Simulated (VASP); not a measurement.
## PbS: single point with PBE

PbS:

```xyz
2
Lattice="0.0000 2.9155 2.9155 2.9155 0.0000 2.9155 2.9155 2.9155 0.0000" Properties=species:S:1:pos:R:3 pbc="T T T"
Pb    0.0000    0.0000    0.0000
S     2.9155    2.9155    2.9155
```

```json
{"Program": "VASP 6.6.1", "Task": "single point", "Functional": "PBE", "Potentials or basis": "VASP PAW PBE potentials, release 64 (Pb_d, S)", "Cutoff": "500 eV", "k mesh": "6 × 6 × 6", "Occupations": "gaussian, width 0.01 eV", "Spin": "no spin polarisation", "Dipole correction": "no", "Further INCAR settings": "ALGO = Normal; EDIFF = 1e-06; NBANDS = 17"}
```

```
Pressure               : 5.7 GPa
Band gap on the k mesh : 0.16 eV
```

Levels at points of the mesh, in eV from the valence-band top:
```
           k point  band 7  band 8  band 9  band 10  band 11  band 12  band 13  band 14
(0.00, 0.00, 0.00)   -6.00   -2.51   -2.51    -2.51     5.30     5.30     5.30     6.53
(0.50, 0.00, 0.00)   -9.23   -2.07   -2.07     0.00     0.16     1.78     1.78     8.66
(0.50, 0.50, 0.00)   -7.35   -5.72   -3.86    -3.86     3.56     5.68     5.82     5.82
```

Run time: 9.4 s on 1 thread of Intel Xeon 8481C, with other jobs on the host, peak memory 0.17 GiB.

Caveat: the cell stands under pressure; spin-orbit coupling is left out, which moves the levels of the heavy elements. A k mesh can miss the band edges.
